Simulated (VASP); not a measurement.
Write the native input for VASP 6.6.1 that does the following.

```yaml
Task: single point
Functional: PBEsol
Potentials_or_basis: VASP PAW PBE potentials, release 64 (Sb)
Cutoff: 500 eV
k_mesh: 6 × 6 × 6
Occupations: fermi-dirac, width 0.02 eV
Spin: no spin polarisation
Dipole_correction: no
Further_INCAR_settings: ALGO = Normal; EDIFF = 1e-06; NBANDS = 12
```

The structure of Sb lies in POSCAR:

```
Sb
1.0
    2.1597476084      1.2469308631      3.7427799022
   -2.1597476084      1.2469308631      3.7427799022
    0.0000000000     -2.4938617262      3.7427799022
Sb
2
Direct
    0.2335361982      0.2335361982      0.2335361982
    0.7664638018      0.7664638018      0.7664638018
```

The input as run:

INCAR

```
PREC = Accurate
ENCUT = 500
EDIFF = 1E-6
ISMEAR = -1
SIGMA = 0.02
LREAL = F
LASPH = T
NELM = 120
ALGO = Normal
ISIF = 2
LWAVE = F
LCHARG = F
GGA = PS
NBANDS = 12
GGA_COMPAT = F
```

KPOINTS

```
regular mesh
0
Gamma
  6 6 6
```

Potentials or basis: VASP PAW PBE potentials, release 64 (Sb).

Launch:

```bash
$ cat potpaw_PBE.64/Sb/POTCAR > POTCAR
$ mpirun -np 1 vasp_std > vasp.out
```

Results of the run:

| Quantity | Value |
| --- | --- |
| Pressure | 0.2 GPa |
| Largest force | 0.057 eV/Å |
| Band gap on the k mesh | zero (bands 5 and 6 overlap by 0.28 eV) |

Caveat: the PAW data sets were made with another functional, which shifts forces and pressure a little; spin-orbit coupling is left out, which moves the levels of the heavy elements.

Wall time 23 s on 1 thread of Intel Xeon 8481C, on a shared host, peak memory 0.2 GiB.
